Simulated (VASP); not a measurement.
# Rb in VASP: further runs

Rb is run at these levels: PBE; tasks: single point, relaxation of cell and atoms.

All numbers are computed with VASP 6.6.1; they aren't measurements. Logs are shortened: lines on timing, memory, paths and dates and some standing lists are left out, and cuts for length are marked.

## Step 1: The cell of the first run

The structure is cubic, space group Pm-3m (No. 221). The conventional cell has a = 4.625 Å, b = 4.625 Å, c = 4.625 Å, α = 90.00°, β = 90.00°, γ = 90.00°.

## Step 2: Single point, PBE

Contents of INCAR:

```
SYSTEM = Rb
PREC = Accurate
ENCUT = 520
EDIFF = 1E-6
ISMEAR = -1
SIGMA = 0.08
LREAL = .False.
LASPH = .True.
NELM = 60
ALGO = Normal
ISIF = 2
LWAVE = .False.
LCHARG = .False.
GGA = PE
NBANDS = 10
```

Contents of KPOINTS:

```
regular mesh
0
Gamma
  10 10 10
  0 0 0
```

Contents of POSCAR:

```
Rb
1.0
    4.6246685459      0.0000000000      0.0000000000
    0.0000000000      4.6246685459      0.0000000000
    0.0000000000      0.0000000000      4.6246685459
Rb
1
Direct
    0.0000000000      0.0000000000      0.0000000000
```

Potentials or basis: VASP PAW PBE potentials, release 64 (Rb_sv).

Run with:

```bash
$ cat potpaw_PBE.64/Rb_sv/POTCAR > POTCAR
$ mpirun -np 1 vasp_std > vasp.out
```

OUTCAR:

```text
SYSTEM = Rb
   PREC = Accurate
   ENCUT = 520
   EDIFF = 1E-6
   ISMEAR = -1
   LREAL = .False.
   LASPH = .True.
   NELM = 60
   ISIF = 2
   GGA = PE

 ion  position               nearest neighbor table
   1  0.000  0.000  0.000-

  LATTYP: Found a simple cubic cell.
 ALAT       =     4.6246685459

  Lattice vectors:

 A1 = (   4.6246685459,   0.0000000000,   0.0000000000)
 A2 = (   0.0000000000,   4.6246685459,   0.0000000000)
 A3 = (   0.0000000000,   0.0000000000,   4.6246685459)

Analysis of symmetry for initial positions (statically):
=====================================================================
 Subroutine PRICEL returns:
 Original cell was already a primitive cell.

 Routine SETGRP: Setting up the symmetry group for a
 simple cubic supercell.

 Subroutine GETGRP returns: Found 48 space group operations
 (whereof 48 operations were pure point group operations)
 out of a pool of 48 trial point group operations.

The static configuration has the point symmetry O_h .

Analysis of symmetry for dynamics (positions and initial velocities):
=====================================================================
 Subroutine PRICEL returns:
 Original cell was already a primitive cell.

 Routine SETGRP: Setting up the symmetry group for a
 simple cubic supercell.

 Subroutine GETGRP returns: Found 48 space group operations
 (whereof 48 operations were pure point group operations)
 out of a pool of 48 trial point group operations.

The dynamic configuration has the point symmetry O_h .

 Subroutine INISYM returns: Found 48 space group operations
 (whereof 48 operations are pure point group operations),
 and found     1 'primitive' translations

----------------------------------------------------------------------------------------

                                     Primitive cell

  volume of cell :      98.9104

  direct lattice vectors                    reciprocal lattice vectors
     4.624668546  0.000000000  0.000000000     0.216231713  0.000000000  0.000000000
     0.000000000  4.624668546  0.000000000     0.000000000  0.216231713  0.000000000
     0.000000000  0.000000000  4.624668546     0.000000000  0.000000000  0.216231713

  length of vectors
     4.624668546  4.624668546  4.624668546     0.216231713  0.216231713  0.216231713

  position of ions in fractional coordinates (direct lattice)
     0.000000000  0.000000000  0.000000000

  ion indices of the primitive-cell ions
[... 72 lines left out ...]
   ENCUT  =  520.0 eV  38.22 Ry    6.18 a.u.   8.60  8.60  8.60*2*pi/ulx,y,z
   NELM   =     60;   NELMIN=  2; NELMDL= -5     # of ELM steps
   EDIFF  = 0.1E-05   stopping-criterion for ELM
   LREAL  =      F    real-space projection
   EDIFFG = 0.1E-04   stopping-criterion for IOM
   NSW    =      0    number of steps for IOM
   IBRION =     -1    ionic relax: 0-MD 1-quasi-New 2-CG
   NFREE  =      0    steps in history (QN), initial steepest desc. (CG)
   ISIF   =      2    stress and relaxation
   ISYM   =      2    0-nonsym 1-usesym 2-fastsym
   POTIM  = 0.5000    time-step for ionic-motion
   TEBEG  =    0.0;   TEEND  =   0.0 temperature during run
   PSTRESS=    0.0 pullay stress
   NELECT =       9.0000    total number of electrons
   NUPDOWN=      -1.0000    fix difference up-down
   EMIN   =  10.00;   EMAX   =-10.00  energy-range for DOS
   EFERMI =   0.00;   METHOD = LEGACY
   ISMEAR =    -1;   SIGMA  =   0.08  broadening in eV -4-tet -1-fermi 0-gaus
   EFERMI_NEDOS =   21; number of points for ismear=-14 and -15
   IALGO  =     38    algorithm
   IMIX   =      4    mixing-type and parameters
     AMIX     =   0.40;   BMIX     =  1.00
     AMIX_MAG =   1.60;   BMIX_MAG =  1.00
  volume/ion in A,a.u.               =      98.91       667.48
  Fermi-wavevector in a.u.,A,eV,Ry     =   0.736334  1.391470  7.376919  0.542188
  Thomas-Fermi vector in A             =   1.829749
   LORBIT       =      0    0 simple, 1 ext, 2 COOP (PROOUT), +10 PAW based schemes
   GGA     = PE    functional components
   LHFCALC =     F    Hartree Fock is set to
   AEXX    =    0.0000 exact exchange contribution
   IVDW    =     0    specifies the selected vdW correction
   LEPSILON=     F    determine dielectric tensor
   LRPA    =     F    only Hartree local field effects (RPA)
 non-spin polarized calculation
  energy-cutoff  :      520.00
  volume of cell :       98.91
 maximum number of plane-waves:      2685
 NGX is ok and might be reduce to    36
   NGX = 17   NGY = 17   NGZ = 17

 number of electron       9.0000000 magnetization

 Free energy of the ion-electron system (eV)
  ---------------------------------------------------
  ext. energy  EPLUGINS =         0.00000000
  ---------------------------------------------------
  free energy    TOTEN  =        -0.85113826 eV

  energy without entropy =       -0.83312992  energy(sigma->0) =       -0.84213409

 E-fermi :  -0.1378     XC(G=0):  -5.2569

 val. band max:       -0.2077249738   @ k =   0.5000   0.1000   0.0000
 cond. band min:      -0.1351048285   @ k =   0.4000   0.2000   0.2000
 fundamental gap:      0.0726201452
 Fermi energy:        -0.1377523096

 k-point     1 :       0.0000    0.0000    0.0000
  band No.  band energies     occupation
      1     -29.2289      2.00000
      2     -13.2613      2.00000
      3     -13.2613      2.00000
      4     -13.2613      2.00000
      5      -2.0120      2.00000
      6       2.1826      0.00000
      7       2.1826      0.00000
      8       5.5219      0.00000
      9       5.5219      0.00000
     10       5.5241      0.00000
[... 287 lines left out ...]
 k-point    24 :       0.3000    0.1000    0.1000
  band No.  band energies     occupation
      1     -29.2253      2.00000
      2     -13.3360      2.00000
      3     -13.2653      2.00000
      4     -13.2644      2.00000
      5      -1.1014      1.99999
      6       1.4617      0.00000
      7       2.4996      0.00000
      8       3.8244      0.00000
      9       3.9763      0.00000
     10       5.1679      0.00000

 [... further k-points ...]
[... 5 lines left out ...]
  --------------------------------------------------------------------------------------
  -------------------------------------------------------------------------------------
  Total        0.0023158      0.0023158      0.0023158      0.0000000     -0.0000000      0.0000000
  in kB        0.0375124      0.0375124      0.0375124      0.0000000     -0.0000000      0.0000000
  external PRESSURE =       0.0375124 kB  Pullay stress =       0.0000000 kB

 VOLUME and BASIS-vectors are now :
 -----------------------------------------------------------------------------
  energy-cutoff  :      520.00
  volume of cell :       98.91
      direct lattice vectors                 reciprocal lattice vectors
     4.624668546  0.000000000  0.000000000     0.216231713  0.000000000  0.000000000
     0.000000000  4.624668546  0.000000000     0.000000000  0.216231713  0.000000000
     0.000000000  0.000000000  4.624668546     0.000000000  0.000000000  0.216231713

 POSITION                                       TOTAL-FORCE (eV/Angst)
 -----------------------------------------------------------------------------------
      0.00000      0.00000      0.00000         0.000000      0.000000      0.000000
 -----------------------------------------------------------------------------------
    total drift:                                0.000000      0.000000     -0.000000

  FREE ENERGIE OF THE ION-ELECTRON SYSTEM (eV)
  ---------------------------------------------------
  free  energy   TOTEN  =        -0.8511382637 eV

  energy  without entropy=       -0.8331299230  energy(sigma->0) =       -0.84213409
```

OSZICAR:

```text
N       E                     dE             d eps       ncg     rms          rms(c)
DAV:   1     0.407767434724E+02    0.40777E+02   -0.31818E+03  1120   0.647E+02
DAV:   2     0.192245097014E+01   -0.38854E+02   -0.37930E+02  1240   0.120E+02
DAV:   3    -0.706348098073E+00   -0.26288E+01   -0.26207E+01  1484   0.315E+01
DAV:   4    -0.849284839140E+00   -0.14294E+00   -0.14239E+00  1648   0.601E+00
DAV:   5    -0.851536448156E+00   -0.22516E-02   -0.22514E-02  1562   0.754E-01    0.104E+00
DAV:   6    -0.851069394298E+00    0.46705E-03   -0.22315E-03  1584   0.255E-01    0.633E-01
DAV:   7    -0.851053866556E+00    0.15528E-04   -0.35052E-03  1602   0.323E-01    0.541E-02
DAV:   8    -0.851124696990E+00   -0.70830E-04   -0.16114E-04  1384   0.975E-02    0.279E-02
DAV:   9    -0.851139195869E+00   -0.14499E-04   -0.16647E-05  1542   0.299E-02    0.765E-03
DAV:  10    -0.851138263690E+00    0.93218E-06   -0.84830E-06  1600   0.161E-02
   1 F= -.85113826E+00 E0= -.84213409E+00  d E =-.180083E-01
```

Run time: 19 s. Hardware: 1 thread of Intel Xeon Platinum 8488C (Sapphire Rapids), shared host; peak memory 0.22 GiB.

Results:

- Free energy: -0.8511 eV
- Pressure: 0.0 GPa

## Step 3: Single point, PBE

Contents of INCAR:

```
ALGO = Normal
EDIFF = 1E-6
ENCUT = 520
GGA = PE
ISIF = 2
ISMEAR = -1
LASPH = T
LCHARG = F
LREAL = F
LWAVE = F
NBANDS = 10
NELM = 100
PREC = Accurate
SIGMA = 0.08
```

Contents of KPOINTS:

```
k-points
0
Gamma
  10 10 10
```

POSCAR is that of step 2.

Potentials or basis: VASP PAW PBE potentials, release 64 (Rb_sv).

Run with:

```bash
$ cat potpaw_PBE.64/Rb_sv/POTCAR > POTCAR
$ mpirun -np 1 vasp_std > vasp.out
```

It took 21 s on 1 thread of Intel Xeon Platinum 8488C (Sapphire Rapids), shared host; peak memory 0.22 GiB.

Results (log left out):

```yaml
Free_energy: -0.8511 eV
Pressure: 0.0 GPa
```

Levels at points of the mesh, in eV from the Fermi level:
```csv
k point,band 2,band 3,band 4,band 5,band 6,band 7
"(0.00, 0.00, 0.00)",-13.12,-13.12,-13.12,-1.87,2.32,2.32
"(0.50, 0.00, 0.00)",-13.24,-13.11,-13.11,-0.17,0.31,2.89
"(0.50, 0.50, 0.00)",-13.23,-13.23,-13.10,0.83,1.64,2.07
"(0.50, 0.50, 0.50)",-13.21,-13.21,-13.21,1.82,1.82,1.82
```

## Step 4: Relaxation of cell and atoms, PBE

This run uses another cell than the first one, of 33.37 Å³/atom, 0.337 times its volume.

Contents of INCAR:

```
SYSTEM = Rb
PREC = Accurate
ENCUT = 600
EDIFF = 1E-6
ISMEAR = -1
SIGMA = 0.08
LREAL = .FALSE.
LASPH = .TRUE.
NELM = 60
ALGO = Normal
ISIF = 3
LWAVE = .FALSE.
LCHARG = .FALSE.
GGA = PE
IBRION = 2
NSW = 100
EDIFFG = -0.005
```

Contents of KPOINTS:

```
regular mesh
0
G
  10 10 10
  0 0 0
```

Contents of POSCAR:

```
Rb
1.0
    3.2195088072      0.0000000000      0.0000000000
    0.0000000000      3.2195088072      0.0000000000
    0.0000000000      0.0000000000      3.2195088072
Rb
1
Direct
    0.0000000000      0.0000000000      0.0000000000
```

Run with:

```bash
$ cat potpaw_PBE.64/Rb_sv/POTCAR > POTCAR
$ mpirun -np 1 vasp_std > vasp.out
```

Run time: 56 s. Hardware: 1 thread of Intel Xeon Platinum 8488C (Sapphire Rapids), shared host; peak memory 0.17 GiB.

It converged, with:

```
Free energy                            : -0.8453 eV
Relaxed volume                         : 96.89 Å³/atom
Relaxed cell                           : a = 4.593 Å, b = 4.593 Å, c = 4.593 Å, α = 90.00°, β = 90.00°, γ = 90.00°
Space group after relaxing (to 0.05 Å) : Pm-3m (No. 221)
Energy gained by relaxing              : 1265.2 meV/atom
Ionic steps                            : 8
Pressure after relaxing                : 0.0 GPa
```

Step by step:
| step | energy change (eV) | largest force (eV/Å) | pressure (GPa) | volume (Å³) |
| --- | --- | --- | --- | --- |
| 1 | 0.0000 | 0.0000 | 12.36 | 33.37 |
| 2 | -0.7311 | 0.0000 | 5.50 | 47.42 |
| 3 | -1.2338 | 0.0000 | 0.67 | 79.88 |
| 4 | -1.2611 | 0.0000 | 0.20 | 90.26 |
| 5 | -1.2652 | 0.0000 | 0.02 | 96.38 |
| 6 | -1.2651 | 0.0000 | -0.03 | 98.11 |
| 7 | -1.2652 | 0.0000 | -0.02 | 97.75 |
| 8 | -1.2652 | 0.0000 | 0.00 | 96.89 |

Final structure:
```
Rb
1.0
     4.59304    0.00000    0.00000
     0.00000    4.59304    0.00000
     0.00000    0.00000    4.59304
Rb
1
Direct
  0.00000 0.00000 0.00000
```

Levels at points of the mesh, in eV from the Fermi level:
| k point | band 2 | band 3 | band 4 | band 5 | band 6 | band 7 |
| --- | --- | --- | --- | --- | --- | --- |
| (0.00, 0.00, 0.00) | -13.12 | -13.12 | -13.12 | -1.90 | 2.32 | 2.32 |
| (0.50, 0.00, 0.00) | -13.24 | -13.11 | -13.11 | -0.17 | 0.31 | 2.90 |
| (0.50, 0.50, 0.00) | -13.23 | -13.23 | -13.10 | 0.81 | 1.67 | 2.11 |
| (0.50, 0.50, 0.50) | -13.21 | -13.21 | -13.21 | 1.81 | 1.81 | 1.81 |

Caveat: the volume moved by over 15 % at a fixed basis, so the end points are rough.

## Step 5: Single point, PBE (z stretched by +1 % at fixed volume)

Contents of INCAR:

```
SYSTEM = Rb
ALGO = Normal
EDIFF = 1E-6
ENCUT = 520
GGA = PE
ISIF = 2
ISMEAR = -1
LASPH = .True.
LCHARG = .False.
LREAL = .False.
LWAVE = .False.
NBANDS = 10
NELM = 60
PREC = Accurate
SIGMA = 0.08
```

Contents of KPOINTS:

```
k-points
0
Gamma
  10 10 10
  0 0 0
```

Contents of POSCAR:

```
Rb
1.0
    4.6017171955      0.0000000000      0.0000000000
    0.0000000000      4.6017171955      0.0000000000
    0.0000000000      0.0000000000      4.6709152313
Rb
1
Direct
    0.0000000000      0.0000000000      0.0000000000
```

Run with:

```bash
$ cat potpaw_PBE.64/Rb_sv/POTCAR > POTCAR
$ mpirun -np 1 vasp_std > vasp.out
```

It took 48 s on 1 thread of Intel Xeon Platinum 8488C (Sapphire Rapids), shared host; peak memory 0.27 GiB.

It converged, with:

```yaml
Free_energy: -0.8508 eV
Pressure: 0.0 GPa
```

Stress tensor (GPa, compression positive):
```
 0.03  0.00  0.00
 0.00  0.03  0.00
 0.00  0.00 -0.06
```

Levels at points of the mesh, in eV from the Fermi level:
```csv
k point,band 2,band 3,band 4,band 5,band 6,band 7
"(0.00, 0.00, 0.00)",-13.13,-13.12,-13.12,-1.87,2.30,2.34
"(0.50, 0.00, 0.00)",-13.24,-13.12,-13.11,-0.15,0.32,2.90
"(0.50, 0.50, 0.00)",-13.23,-13.23,-13.11,0.84,1.69,2.11
"(0.00, 0.00, 0.50)",-13.23,-13.11,-13.11,-0.21,0.28,2.87
"(0.50, 0.00, 0.50)",-13.23,-13.22,-13.10,0.83,1.62,2.05
"(0.50, 0.50, 0.50)",-13.22,-13.22,-13.20,1.78,1.84,1.84
```

Caveat: the cell differs from its parent crystal (z stretched by +1 % at fixed volume).

## Step 6: Overview

```csv
task,cell,cutoff (eV),gap on the mesh (eV),pressure (GPa)
single point,"a = 4.625 Å, 1 atom",520,none,0.0
relaxation of cell and atoms,"relaxed from a = 3.220 Å, 1 atom",600,none,0.0
single point,"a = 4.602, b = 4.602, c = 4.671 Å, 1 atom",520,none,0.0
```

Alike in all rows: level PBE; potentials or basis VASP PAW PBE potentials, release 64 (Rb_sv); no spin polarisation; k mesh 10 × 10 × 10; smearing fermi-dirac 0.08 eV.

Caveats: the volume moved by over 15 % at a fixed basis, so the end points are rough (some runs).

Total energies depend on the potentials used, so only differences within one code and one set of settings carry meaning.
